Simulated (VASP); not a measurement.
# W in VASP: single point with PBE

Aim: the single point of W with PBE.

Program: VASP 6.6.1. These are calculated values, not measurements. Logs are shortened: lines on timing, memory, paths and dates and some standing lists are left out, and cuts for length are marked.

### Step 1. The cell of the first run

The cell holds a slab with vacuum, 2 atoms: a = 2.741 Å, b = 2.741 Å, c = 18.238 Å, α = 90.00°, β = 90.00°, γ = 109.47°.

### Step 2. Single point, PBE

Input file INCAR:

```
SYSTEM = W
ALGO = Normal
DIPOL = 0.5 0.5 0.500
EDIFF = 1E-6
ENCUT = 400
GGA = PE
GGA_COMPAT = .False.
IDIPOL = 3
ISIF = 2
ISMEAR = 0
LASPH = .True.
LCHARG = .False.
LDIPOL = .True.
LREAL = .False.
LWAVE = .False.
NBANDS = 21
NELM = 120
NELMDL = -8
PREC = Accurate
SIGMA = 0.1
```

Input file KPOINTS:

```
k-points
0
Gamma
  7 7 1
  0 0 0
```

Input file POSCAR:

```
W
1.0
    2.7407019351      0.0000000000      0.0000000000
   -0.9135673117      2.5839585647      0.0000000000
    0.0000000000      0.0000000000     18.2377737594
W
2
Direct
    0.0000000000      0.0000000000      0.4386500296
    0.5000000000      0.5000000000      0.5613499704
```

Potentials or basis: VASP PAW PBE potentials, release 64 (W_sv).

Run with:

```bash
$ cat potpaw_PBE.64/W_sv/POTCAR > POTCAR
$ mpirun -np 1 vasp_std > vasp.out
```

OUTCAR:

```text
SYSTEM = W
   EDIFF = 1E-6
   ENCUT = 400
   GGA = PE
   ISIF = 2
   ISMEAR = 0
   LASPH = .True.
   LREAL = .False.
   NELM = 120
   NELMDL = -8
   PREC = Accurate

 ion  position               nearest neighbor table
   1  0.000  0.000  0.439-   2 2.74   2 2.74   2 3.16   2 3.16
   2  0.500  0.500  0.561-   1 2.74   1 2.74   1 3.16   1 3.16

  LATTYP: Found a base centered orthorhombic cell.
 ALAT       =     3.1646900000
 B/A-ratio  =     1.4142135624
 C/A-ratio  =     5.7628942359

  Lattice vectors:

 A1 = (   2.7407019351,   0.0000000000,   0.0000000000)
 A2 = (  -0.9135673117,   2.5839585647,   0.0000000000)
 A3 = (   0.0000000000,   0.0000000000,  18.2377737594)

Analysis of symmetry for initial positions (statically):
=====================================================================
 Subroutine PRICEL returns:
 Original cell was already a primitive cell.

 Routine SETGRP: Setting up the symmetry group for a
 base centered orthorhombic supercell.

 Subroutine GETGRP returns: Found  8 space group operations
 (whereof  4 operations were pure point group operations)
 out of a pool of  8 trial point group operations.

The static configuration has the point symmetry C_2v.
 The point group associated with its full space group is D_2h.

Analysis of symmetry for dynamics (positions and initial velocities):
=====================================================================
 Subroutine PRICEL returns:
 Original cell was already a primitive cell.

 Routine SETGRP: Setting up the symmetry group for a
 base centered orthorhombic supercell.

 Subroutine GETGRP returns: Found  8 space group operations
 (whereof  4 operations were pure point group operations)
 out of a pool of  8 trial point group operations.

The dynamic configuration has the point symmetry C_2v.
 The point group associated with its full space group is D_2h.

 Subroutine INISYM returns: Found  8 space group operations
 (whereof  4 operations are pure point group operations),
 and found     1 'primitive' translations

----------------------------------------------------------------------------------------

                                     Primitive cell

  volume of cell :     129.1574

  direct lattice vectors                    reciprocal lattice vectors
     2.740701935  0.000000000  0.000000000     0.364870031  0.129001037  0.000000000
    -0.913567312  2.583958565  0.000000000     0.000000000  0.387003110  0.000000000
     0.000000000  0.000000000 18.237773759     0.000000000  0.000000000  0.054831254

  length of vectors
[... 78 lines left out ...]
   NFREE  =      0    steps in history (QN), initial steepest desc. (CG)
   ISIF   =      2    stress and relaxation
   ISYM   =      2    0-nonsym 1-usesym 2-fastsym
   POTIM  = 0.5000    time-step for ionic-motion
   TEBEG  =    0.0;   TEEND  =   0.0 temperature during run
   PSTRESS=    0.0 pullay stress
   NELECT =      28.0000    total number of electrons
   NUPDOWN=      -1.0000    fix difference up-down
   EMIN   =  10.00;   EMAX   =-10.00  energy-range for DOS
   EFERMI =   0.00;   METHOD = LEGACY
   ISMEAR =     0;   SIGMA  =   0.10  broadening in eV -4-tet -1-fermi 0-gaus
   EFERMI_NEDOS =   21; number of points for ismear=-14 and -15
   IALGO  =     38    algorithm
   IMIX   =      4    mixing-type and parameters
     AMIX     =   0.40;   BMIX     =  1.00
     AMIX_MAG =   1.60;   BMIX_MAG =  1.00
  volume/ion in A,a.u.               =      64.58       435.80
  Fermi-wavevector in a.u.,A,eV,Ry     =   0.983455  1.858460 13.159331  0.967184
  Thomas-Fermi vector in A             =   2.114614
   LORBIT       =      0    0 simple, 1 ext, 2 COOP (PROOUT), +10 PAW based schemes
   GGA     = PE    functional components
   LHFCALC =     F    Hartree Fock is set to
   AEXX    =    0.0000 exact exchange contribution
   IVDW    =     0    specifies the selected vdW correction
   LEPSILON=     F    determine dielectric tensor
   LRPA    =     F    only Hartree local field effects (RPA)
 non-spin polarized calculation
 Gauss-broadening in eV      SIGMA  =   0.10
  energy-cutoff  :      400.00
  volume of cell :      129.16
 maximum number of plane-waves:      2389
 NGX is ok and might be reduce to    18

 number of electron      28.0000003 magnetization

 dipolmoment           0.000000      0.000000     -0.000000 electrons x Angstroem

 Free energy of the ion-electron system (eV)
  ---------------------------------------------------
  ext. energy  EPLUGINS =         0.00000000
  ---------------------------------------------------
  free energy    TOTEN  =       -23.06860964 eV

  energy without entropy =      -23.05809494  energy(sigma->0) =      -23.06335229

 E-fermi :  -0.7829     XC(G=0):  -4.5267

 val. band max:       -0.7976359816   @ k =   0.1429   0.0000   0.0000
 cond. band min:      -0.7688050950   @ k =   0.4286   0.2857   0.0000
 fundamental gap:      0.0288308865
 Fermi energy:        -0.7829367223

 k-point     1 :       0.0000    0.0000    0.0000
  band No.  band energies     occupation
      1     -74.7875      2.00000
      2     -74.7208      2.00000
      3     -39.4169      2.00000
      4     -38.7794      2.00000
      5     -38.6399      2.00000
      6     -38.4311      2.00000
[... 373 lines left out ...]
     20       5.1212      0.00000
     21       6.7387      0.00000

------------------------ aborting loop because EDIFF is reached ----------------------------------------

 vacuum level on the upper side and lower side of the slab       (xc-potential included)        -0.133        -0.133

  FORCE on cell =-STRESS in cart. coord.  units (eV):
  Direction    XX          YY          ZZ          XY          YZ          ZX
  --------------------------------------------------------------------------------------
  -------------------------------------------------------------------------------------
  Total       -3.5357541     -4.4694590     -1.9361702     -1.3204580      0.0000000      0.0000000
  in kB      -43.8604883    -55.4429538    -24.0178947    -16.3800798      0.0000000      0.0000000
  external PRESSURE =     -41.1071123 kB  Pullay stress =       0.0000000 kB

 VOLUME and BASIS-vectors are now :
 -----------------------------------------------------------------------------
  energy-cutoff  :      400.00
  volume of cell :      129.16
      direct lattice vectors                 reciprocal lattice vectors
     2.740701935  0.000000000  0.000000000     0.364870031  0.129001037  0.000000000
    -0.913567312  2.583958565  0.000000000     0.000000000  0.387003110  0.000000000
     0.000000000  0.000000000 18.237773759     0.000000000  0.000000000  0.054831254

 POSITION                                       TOTAL-FORCE (eV/Angst)
 -----------------------------------------------------------------------------------
      0.00000      0.00000      8.00000        -0.000000      0.000000      0.854334
      0.91357      1.29198     10.23777         0.000000      0.000000     -0.854334
 -----------------------------------------------------------------------------------
    total drift:                                0.000000      0.000000     -0.000000

  FREE ENERGIE OF THE ION-ELECTRON SYSTEM (eV)
  ---------------------------------------------------
  free  energy   TOTEN  =       -23.0686096405 eV

  energy  without entropy=      -23.0580949368  energy(sigma->0) =      -23.06335229

 vacuum level on the upper side and lower side of the slab         3.943         3.943
```

OSZICAR:

```text
N       E                     dE             d eps       ncg     rms          rms(c)
DAV:   1     0.219339796705E+03    0.21934E+03   -0.16399E+04   872   0.984E+02
DAV:   2    -0.166414408495E+02   -0.23598E+03   -0.23074E+03   850   0.319E+02
DAV:   3    -0.244454220445E+02   -0.78040E+01   -0.75555E+01   836   0.594E+01
[... 15 lines left out ...]
DAV:  19    -0.230685546898E+02   -0.27066E-04   -0.40265E-06   727   0.560E-03    0.128E-03
DAV:  20    -0.230685903355E+02   -0.35646E-04   -0.22991E-06   590   0.312E-03    0.527E-04
DAV:  21    -0.230686063068E+02   -0.15971E-04   -0.19347E-06   603   0.228E-03    0.431E-04
DAV:  22    -0.230686088939E+02   -0.25871E-05   -0.19381E-07   570   0.155E-03    0.844E-05
DAV:  23    -0.230686096405E+02   -0.74665E-06   -0.53996E-08   485   0.529E-04
   1 F= -.23068610E+02 E0= -.23063352E+02  d E =-.105147E-01
```

stdout:

```text
POSCAR found type information on POSCAR W
 POSCAR found :  1 types and       2 ions
 scaLAPACK will be used
 LDA part: xc-table for (Slater+PW92), standard interpolation
 POSCAR, INCAR and KPOINTS ok, starting setup
 FFT: planning ... GRIDC
 FFT: planning ... GRID_SOFT
 FFT: planning ... GRID
 WAVECAR not read
 entering main loop
```

Wall time 57 s (1 thread of Intel Xeon (Emerald Rapids), shared host); peak memory 0.19 GiB.

Results:

| Quantity | Value |
| --- | --- |
| Free energy | -23.0686 eV |
| Largest force | 0.854 eV/Å |
| Band gap on the k mesh | zero (bands 14 and 15 overlap by 1.44 eV) |

Forces in eV/Å, atoms in the order of the input:
```
W    0.000  0.000  0.854
W    0.000  0.000 -0.854
```

Caveat: spin-orbit coupling is left out, which moves the levels of the heavy elements.

The gap in the log of VASP goes by the Fermi energy; the results here count the filled bands.